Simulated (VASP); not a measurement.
A run of VASP 6.6.1 is set up as follows.

INCAR

```
SYSTEM = Al
ALGO = Normal
EDIFF = 1E-6
ENCUT = 500
GGA = PS
GGA_COMPAT = .False.
ISIF = 2
ISMEAR = 0
LASPH = .True.
LCHARG = .False.
LREAL = .False.
LWAVE = .False.
NBANDS = 8
NELM = 120
PREC = Accurate
SIGMA = 0.15
```

The input KPOINTS:

```
k-points
0
Gamma
  20 20 20
  0 0 0
```

Contents of POSCAR:

```
Al
1.0
   -1.5912186900      1.5912186900      1.5514382228
    1.5912186900     -1.5912186900      1.5514382228
    1.5912186900      1.5912186900     -1.5514382228
Al
1
Direct
    0.0000000000      0.0000000000      0.0000000000
```

Potentials or basis: VASP PAW PBE potentials, release 64 (Al).

The run is started by

```sh
$ cat potpaw_PBE.64/Al/POTCAR > POTCAR
$ mpirun -np 1 vasp_std > vasp.out
```

Question: Predict the pressure.

Answer: 4.4 GPa.

Question: Estimate the band gap on the k mesh.

Answer: Zero (an odd number of electrons rules out a gap without spin polarisation).

Stress tensor (GPa, compression positive):
```
4.85 0.00 0.00
0.00 4.85 0.00
0.00 0.00 3.59
```

Caveat: the cell differs from its parent crystal (strain +0.000 along x and y, -0.025 along z); the cell stands under pressure; the PAW data sets were made with another functional, which shifts forces and pressure a little.

Timing: the PBEsol single point behind this took 42 s of wall time on one MPI rank of Intel Xeon (Emerald Rapids). The host was shared with other jobs.
